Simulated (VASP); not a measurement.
Wanted: the native input for a VASP 6.6.1 run.

- Task: relaxation of cell and atoms
- Functional: PBE
- Potentials or basis: VASP PAW PBE potentials, release 64 (Ba_sv, F)
- Cutoff: 600 eV
- k mesh: 8 × 8 × 8
- Occupations: fermi-dirac, width 0.05 eV
- Spin: no spin polarisation
- Dipole correction: no
- Further INCAR settings: ALGO = Normal; EDIFF = 1e-07; IBRION = 2; EDIFFG = -0.01; NSW = 60; ISIF = 3

The structure of BaF2 lies in POSCAR:

```
BaF2
1.0
    0.0000000000      3.1000500000      3.1000500000
    3.1000500000      0.0000000000      3.1000500000
    3.1000500000      3.1000500000      0.0000000000
Ba F
1 2
Direct
    0.0000000000      0.0000000000      0.0000000000
    0.7500000000      0.7500000000      0.7500000000
    0.2500000000      0.2500000000      0.2500000000
```

These files were run (other wordings do the same):

INCAR

```
PREC = Accurate
ENCUT = 600
EDIFF = 1E-7
ISMEAR = -1
SIGMA = 0.05
LREAL = F
LASPH = T
NELM = 120
ALGO = Normal
ISIF = 3
LWAVE = F
LCHARG = F
GGA = PE
IBRION = 2
NSW = 60
EDIFFG = -0.01
GGA_COMPAT = F
NELMIN = 4
```

KPOINTS

```
Automatic mesh
0
Gamma
  8 8 8
```

Potentials or basis: VASP PAW PBE potentials, release 64 (Ba_sv, F).

Run with:

```bash
$ cat potpaw_PBE.64/Ba_sv/POTCAR potpaw_PBE.64/F/POTCAR > POTCAR
$ mpirun -np 1 vasp_std > vasp.out
```

It gave:

```
Relaxed volume                        : 20.65 Å³/atom
Relaxed cell                          : a = 4.442 Å, b = 4.442 Å, c = 4.442 Å, α = 60.00°, β = 60.00°, γ = 60.00°
Space group after relaxing (to 0.1 Å) : Fm-3m (No. 225)
Energy gained by relaxing             : 5.4 meV/atom
Ionic steps                           : 3
Pressure after relaxing               : 0.0 GPa
Band gap on the k mesh                : 6.60 eV (least direct gap 6.65 eV)
```

Caveat: spin-orbit coupling is left out, which moves the levels of the heavy elements.

Wall time 2.7 min on 1 thread of Intel Xeon 8259CL, on a shared host, peak memory 0.22 GiB.
